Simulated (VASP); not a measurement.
# ZnAs2C (P3m1) in VASP: single point with PBE-based global hybrid with 40 % exact exchange

Aim: the single point of ZnAs2C with PBE-based global hybrid with 40 % exact exchange.

Everything below comes from runs of VASP 6.6.1. Logs are shortened: lines on timing, memory, paths and dates and some standing lists are left out, and cuts for length are marked.

## (1) The cell of the first run

Symmetry: P3m1, No. 156, trigonal system. The conventional cell has a = 3.592 Å, b = 3.592 Å, c = 6.181 Å, α = 90.00°, β = 90.00°, γ = 120.00°. Within 3.1 Å of Zn (site symmetry 3m) lie 4 As at 2.34 to 2.42 Å. Within 2.6 Å of C (site symmetry 3m) lie 4 As at 1.96 to 2.19 Å. As (site symmetry 3m) has 3 C at 2.19 Å and 1 Zn at 2.42 Å within 2.9 Å. Within 2.6 Å of As (site symmetry 3m) lie 1 C at 1.96 Å and 3 Zn at 2.34 Å.

## (2) Single point, PBE-based global hybrid with 40 % exact exchange

POSCAR reads:

```
ZnAs2C
1.0
    3.5922618382      0.0000000000      0.0000000000
   -1.7961309191      3.1109900089      0.0000000000
    0.0000000000      0.0000000000      6.1809852924
Zn C As
1 1 2
Direct
    0.3333333333      0.6666666667      0.0066982408
    0.6666666667      0.3333333333      0.5142215092
    0.3333333333      0.6666666667      0.3980888488
    0.6666666667      0.3333333333      0.8309914013
```

INCAR.step1 reads:

```
ALGO     = Normal         # electronic algorithm
EDIFF    = 1E-5           # SCF threshold, eV
ENCUT    = 520            # plane-wave cutoff, eV
GGA      = PE             # functional
GGA_COMPAT= F            
ISIF     = 2              # what is computed and relaxed
ISMEAR   = -1             # smearing method
LASPH    = T              # aspherical terms in the spheres
LCHARG   = F              # write CHGCAR
LREAL    = F              # projectors in reciprocal space
LWAVE    = T              # write WAVECAR
NBANDS   = 21             # bands
NELM     = 120            # most SCF steps
PREC     = Accurate       # precision mode
SIGMA    = 0.02           # smearing width, eV
```

INCAR.step2 reads:

```
AEXX     = 0.4            # exact-exchange fraction
ALGO     = Normal         # electronic algorithm
EDIFF    = 1E-6           # SCF threshold, eV
ENCUT    = 520            # plane-wave cutoff, eV
GGA      = PE             # functional
GGA_COMPAT= F            
ISIF     = 2              # what is computed and relaxed
ISMEAR   = -1             # smearing method
ISTART   = 1            
LASPH    = T              # aspherical terms in the spheres
LCHARG   = F              # write CHGCAR
LHFCALC  = T              # exact exchange
LREAL    = F              # projectors in reciprocal space
LWAVE    = F              # write WAVECAR
NBANDS   = 21             # bands
NELM     = 120            # most SCF steps
PREC     = Accurate       # precision mode
PRECFOCK = Normal       
SIGMA    = 0.02           # smearing width, eV
```

KPOINTS reads:

```
k-points
0
Gamma
  6 6 2
```

Potentials or basis: VASP PAW PBE potentials, release 64 (Zn, C, As).

Launch:

```
cat potpaw_PBE.64/Zn/POTCAR potpaw_PBE.64/C/POTCAR potpaw_PBE.64/As/POTCAR > POTCAR
cp INCAR.step1 INCAR
mpirun -np 1 vasp_std > vasp.out
cp INCAR.step2 INCAR
mpirun -np 1 vasp_std > vasp.out
```

OUTCAR:

```text
AEXX = 0.4
   EDIFF = 1E-6
   ENCUT = 520
   GGA = PE
   ISIF = 2
   ISMEAR = -1
   ISTART = 1
   LASPH = T
   LHFCALC = T
   LREAL = F
   NELM = 120
   PREC = Accurate
   PRECFOCK = Normal

 ion  position               nearest neighbor table
   1  0.333  0.667  0.007-   4 2.34   4 2.34   4 2.34   3 2.42
   2  0.667  0.333  0.514-   4 1.96   3 2.19   3 2.19   3 2.19
   3  0.333  0.667  0.398-   2 2.19   2 2.19   2 2.19   1 2.42
   4  0.667  0.333  0.831-   2 1.96   1 2.34   1 2.34   1 2.34

  LATTYP: Found a hexagonal cell.
 ALAT       =     3.5922618382
 C/A-ratio  =     1.7206388540

  Lattice vectors:

 A1 = (   3.5922618382,   0.0000000000,   0.0000000000)
 A2 = (  -1.7961309191,   3.1109900089,   0.0000000000)
 A3 = (   0.0000000000,   0.0000000000,   6.1809852924)

Analysis of symmetry for initial positions (statically):
=====================================================================
 Subroutine PRICEL returns:
 Original cell was already a primitive cell.

 Routine SETGRP: Setting up the symmetry group for a
 hexagonal supercell.

 Subroutine GETGRP returns: Found  6 space group operations
 (whereof  6 operations were pure point group operations)
 out of a pool of 24 trial point group operations.

The static configuration has the point symmetry C_3v.

Analysis of symmetry for dynamics (positions and initial velocities):
=====================================================================
 Subroutine PRICEL returns:
 Original cell was already a primitive cell.

 Routine SETGRP: Setting up the symmetry group for a
 hexagonal supercell.

 Subroutine GETGRP returns: Found  6 space group operations
 (whereof  6 operations were pure point group operations)
 out of a pool of 24 trial point group operations.

The dynamic configuration has the point symmetry C_3v.

 Subroutine INISYM returns: Found  6 space group operations
 (whereof  6 operations are pure point group operations),
 and found     1 'primitive' translations

----------------------------------------------------------------------------------------

                                     Primitive cell

  volume of cell :      69.0755

  direct lattice vectors                    reciprocal lattice vectors
     3.592261838  0.000000000  0.000000000     0.278376144  0.160720542  0.000000000
    -1.796130919  3.110990009  0.000000000     0.000000000  0.321441084  0.000000000
     0.000000000  0.000000000  6.180985292     0.000000000  0.000000000  0.161786504

  length of vectors
     3.592261838  3.592261838  6.180985292     0.321441084  0.321441084  0.161786504

  position of ions in fractional coordinates (direct lattice)
     0.333333333  0.666666667  0.006698241
     0.666666667  0.333333333  0.514221509
     0.333333333  0.666666667  0.398088849
     0.666666667  0.333333333  0.830991401

  ion indices of the primitive-cell ions
   primitive index   ion index
                 1           1
                 2           2
                 3           3
                 4           4

----------------------------------------------------------------------------------------

 KPOINTS: k-points

Automatic generation of k-mesh.
 Grid dimensions read from file:
 generate k-points for:    6    6    2

 Generating k-lattice:

  Cartesian coordinates                     Fractional coordinates (reciprocal lattice)
     0.046396024  0.026786757  0.000000000     0.166666667  0.000000000  0.000000000
     0.000000000  0.053573514  0.000000000     0.000000000  0.166666667  0.000000000
     0.000000000  0.000000000  0.080893252     0.000000000  0.000000000  0.500000000

  Length of vectors
     0.053573514  0.053573514  0.080893252

  Shift w.r.t. Gamma in fractional coordinates (k-lattice)
     0.000000000  0.000000000  0.000000000

 Subroutine IBZKPT returns following result:
 ===========================================

 Found     14 irreducible k-points:

 Following reciprocal coordinates:
            Coordinates               Weight
  0.000000  0.000000  0.000000      1.000000
  0.166667  0.000000  0.000000      6.000000
  0.333333  0.000000  0.000000      6.000000
  0.500000 -0.000000  0.000000      3.000000
  0.166667  0.166667  0.000000      6.000000
  0.333333  0.166667  0.000000     12.000000
  0.333333  0.333333  0.000000      2.000000
  0.000000  0.000000  0.500000      1.000000
  0.166667  0.000000  0.500000      6.000000
  0.333333  0.000000  0.500000      6.000000
  0.500000 -0.000000  0.500000      3.000000
  0.166667  0.166667  0.500000      6.000000
  0.333333  0.166667  0.500000     12.000000
  0.333333  0.333333  0.500000      2.000000
   k-points           NKPTS =     14   k-points in BZ     NKDIM =     72   number of bands    NBANDS=     21
   number of dos      NEDOS =    301   number of ions     NIONS =      4
   total plane-waves  NPLWV =  37632
   dimension x,y,z NGX =    28 NGY =   28 NGZ =   48
   dimension x,y,z NGXF=    56 NGYF=   56 NGZF=   96
   ions per type =               1   1   2
   NGX,Y,Z   is equivalent  to a cutoff of  12.96, 12.96, 12.91 a.u.
   NGXF,Y,Z  is equivalent  to a cutoff of  25.92, 25.92, 25.82 a.u.
 SYSTEM =  unknown system
   PREC   = accura    normal or accurate (medium, high low for compatibility)
   ISTART =      1    job   : 0-new  1-cont  2-samecut
   ICHARG =      0    charge: 1-file 2-atom 10-const
   ISPIN  =      1    spin polarized calculation?
   LNONCOLLINEAR =      F non collinear calculations
   LSORBIT =      F    spin-orbit coupling
   LASPH  =      T    aspherical Exc in radial PAW
   ENCUT  =  520.0 eV  38.22 Ry    6.18 a.u.   6.68  6.68 11.49*2*pi/ulx,y,z
   NELM   =    120;   NELMIN=  2; NELMDL=  0     # of ELM steps
   EDIFF  = 0.1E-05   stopping-criterion for ELM
   LREAL  =      F    real-space projection
   EDIFFG = 0.1E-04   stopping-criterion for IOM
   NSW    =      0    number of steps for IOM
   IBRION =     -1    ionic relax: 0-MD 1-quasi-New 2-CG
   NFREE  =      0    steps in history (QN), initial steepest desc. (CG)
   ISIF   =      2    stress and relaxation
   ISYM   =      3    0-nonsym 1-usesym 2-fastsym
   POTIM  = 0.5000    time-step for ionic-motion
   TEBEG  =    0.0;   TEEND  =   0.0 temperature during run
   PSTRESS=    0.0 pullay stress
   NELECT =      26.0000    total number of electrons
   NUPDOWN=      -1.0000    fix difference up-down
   EMIN   =  10.00;   EMAX   =-10.00  energy-range for DOS
   EFERMI =   0.00;   METHOD = LEGACY
   ISMEAR =    -1;   SIGMA  =   0.02  broadening in eV -4-tet -1-fermi 0-gaus
   EFERMI_NEDOS =   21; number of points for ismear=-14 and -15
   IALGO  =     38    algorithm
   IMIX   =      1    mixing-type and parameters
     AMIX     =   0.40;   BMIX     =  1.00
     AMIX_MAG =   1.60;   BMIX_MAG =  1.00
  volume/ion in A,a.u.               =      17.27       116.54
  Fermi-wavevector in a.u.,A,eV,Ry     =   1.182019  2.233692 19.009642  1.397169
  Thomas-Fermi vector in A             =   2.318281
   LORBIT       =      0    0 simple, 1 ext, 2 COOP (PROOUT), +10 PAW based schemes
   GGA     = PE    functional components
   LHFCALC =     T    Hartree Fock is set to
   PRECFOCK=normal    Normal, Fast or Accurate (Low or Medium for compatibility)
   ENCUT4O =  -1.0   cutoff for four orbital integrals eV
   NKREDX  =     1    reduce k-point grid by
   NKREDY  =     1    reduce k-point grid by
   NKREDZ  =     1    reduce k-point grid by
   AEXX    =    0.4000 exact exchange contribution
   HFSCREEN=    0.0000 screening length (either q_TF or 0.3 A-1)
   HFSCREENC=   0.0000 screening length for correlation (either q_TF or 0.3 A-1)
   ENCUTFOCK=  -1.0 apply spherical cutoff to Coloumb kernel
   IVDW    =     0    specifies the selected vdW correction
   LEPSILON=     F    determine dielectric tensor
   LRPA    =     F    only Hartree local field effects (RPA)
 non-spin polarized calculation
  energy-cutoff  :      520.00
  volume of cell :       69.08
 maximum number of plane-waves:      1883
 NGX is ok and might be reduce to    28
  NGX = 24; NGY = 24; NGZ = 36

 number of electron      25.9999998 magnetization

 Free energy of the ion-electron system (eV)
  ---------------------------------------------------
  ext. energy  EPLUGINS =         0.00000000
  ---------------------------------------------------
  free energy    TOTEN  =       -24.74270021 eV

  energy without entropy =      -24.74057849  energy(sigma->0) =      -24.74163935

 E-fermi :   4.6482     XC(G=0):  -6.7666

 val. band max:        4.0937276174   @ k =   0.5000  -0.0000   0.0000
 cond. band min:       4.6620895642   @ k =   0.1667   0.0000   0.0000
 fundamental gap:      0.5683619467
 Fermi energy:         4.6482266135

 k-point     1 :       0.0000    0.0000    0.0000
  band No.  band energies     occupation
      1     -14.8863      2.00000
      2     -10.7567      2.00000
      3      -7.2852      2.00000
      4      -7.2852      2.00000
      5      -7.1518      2.00000
      6      -7.0436      2.00000
[... 13 lines left out ...]
     20      13.6364      0.00000
     21      13.7414      0.00000

 k-point     2 :       0.1667    0.0000    0.0000
  band No.  band energies     occupation
      1     -14.5145      2.00000
      2     -10.4923      2.00000
      3      -7.3299      2.00000
      4      -7.2488      2.00000
      5      -7.1569      2.00000
      6      -7.0428      2.00000
[... 13 lines left out ...]
     20      13.5916      0.00000
     21      14.3406      0.00000

 k-point     3 :       0.3333    0.0000    0.0000
  band No.  band energies     occupation
      1     -13.4998      2.00000
      2     -10.0365      2.00000
      3      -7.9100      2.00000
      4      -7.2318      2.00000
      5      -7.1971      2.00000
      6      -7.0180      2.00000
[... 13 lines left out ...]
     20      13.8383      0.00000
     21      14.9925      0.00000

 k-point     4 :       0.5000   -0.0000    0.0000
  band No.  band energies     occupation
      1     -12.6260      2.00000
      2     -10.2067      2.00000
      3      -8.5312      2.00000
      4      -7.2561      2.00000
      5      -7.1867      2.00000
      6      -6.9876      2.00000
[... 13 lines left out ...]
     20      14.1741      0.00000
     21      15.0974      0.00000

 k-point     5 :       0.1667    0.1667    0.0000
  band No.  band energies     occupation
      1     -13.8120      2.00000
      2     -10.1176      2.00000
      3      -7.6026      2.00000
      4      -7.2331      2.00000
      5      -7.1627      2.00000
      6      -7.0870      2.00000
[... 13 lines left out ...]
     20      13.5227      0.00000
     21      13.6721      0.00000
[... 142 lines left out ...]
     20      14.7630      0.00000
     21      15.1549      0.00000

 k-point    12 :       0.1667    0.1667    0.5000
  band No.  band energies     occupation
      1     -13.6886      2.00000
      2     -10.6170      2.00000
      3      -7.6749      2.00000
      4      -7.2294      2.00000
      5      -7.1818      2.00000
      6      -7.0764      2.00000
[... 13 lines left out ...]
     20      13.2196      0.00000
     21      14.5949      0.00000

 k-point    13 :       0.3333    0.1667    0.5000
  band No.  band energies     occupation
      1     -12.6092      2.00000
      2     -10.2340      2.00000
      3      -8.3563      2.00000
      4      -7.2490      2.00000
      5      -7.1396      2.00000
      6      -7.0653      2.00000
[... 13 lines left out ...]
     20      12.7856      0.00000
     21      15.3239      0.00000

 k-point    14 :       0.3333    0.3333    0.5000
  band No.  band energies     occupation
      1     -12.0494      2.00000
      2     -10.2849      2.00000
      3      -8.6266      2.00000
      4      -7.2893      2.00000
      5      -7.0986      2.00000
      6      -7.0815      2.00000
[... 13 lines left out ...]
     20      14.0175      0.00000
     21      15.9012      0.00000

------------------------ aborting loop because EDIFF is reached ----------------------------------------

  FORCE on cell =-STRESS in cart. coord.  units (eV):
  Direction    XX          YY          ZZ          XY          YZ          ZX
  --------------------------------------------------------------------------------------
  -------------------------------------------------------------------------------------
  Total       -1.6569211     -1.6569211     -0.2440005      0.0000000      0.0000000      0.0000000
  in kB      -38.4315667    -38.4315667     -5.6594856      0.0000000      0.0000000      0.0000000
  external PRESSURE =     -27.5075397 kB  Pullay stress =       0.0000000 kB

 VOLUME and BASIS-vectors are now :
 -----------------------------------------------------------------------------
  energy-cutoff  :      520.00
  volume of cell :       69.08
      direct lattice vectors                 reciprocal lattice vectors
     3.592261838  0.000000000  0.000000000     0.278376144  0.160720542  0.000000000
    -1.796130919  3.110990009  0.000000000     0.000000000  0.321441084  0.000000000
     0.000000000  0.000000000  6.180985292     0.000000000  0.000000000  0.161786504

 POSITION                                       TOTAL-FORCE (eV/Angst)
 -----------------------------------------------------------------------------------
     -0.00000      2.07399      0.04140         0.000000     -0.000000     -0.083207
      1.79613      1.03700      3.17840        -0.000000     -0.000000     -0.006644
     -0.00000      2.07399      2.46058        -0.000000      0.000000      0.305110
      1.79613      1.03700      5.13635        -0.000000     -0.000000     -0.215259
 -----------------------------------------------------------------------------------
    total drift:                               -0.000004     -0.000002      0.000044

  FREE ENERGIE OF THE ION-ELECTRON SYSTEM (eV)
  ---------------------------------------------------
  free  energy   TOTEN  =       -24.7427002071 eV

  energy  without entropy=      -24.7405784888  energy(sigma->0) =      -24.74163935
```

Wall time 47 min (1 thread of Intel Xeon Platinum 8488C (Sapphire Rapids), shared host); peak memory 0.22 GiB.

What came out:

```yaml
Free_energy: -24.7427 eV
Pressure: -2.8 GPa
Largest_force: 0.305 eV/Å
Band_gap_on_the_k_mesh: zero (bands 13 and 14 overlap by 2.65 eV)
```

Forces in eV/Å, atoms in the order of the input:
```
Zn   0.000  0.000 -0.083
C    0.000  0.000 -0.007
As   0.000  0.000  0.305
As   0.000  0.000 -0.215
```

Caveat: the k points lie up to 0.51 Å⁻¹ apart, too coarse for converged energies and pressures of a metal; the PAW data sets were made with another functional, which shifts forces and pressure a little.

The gap in the log of VASP goes by the Fermi energy; the results here count the filled bands.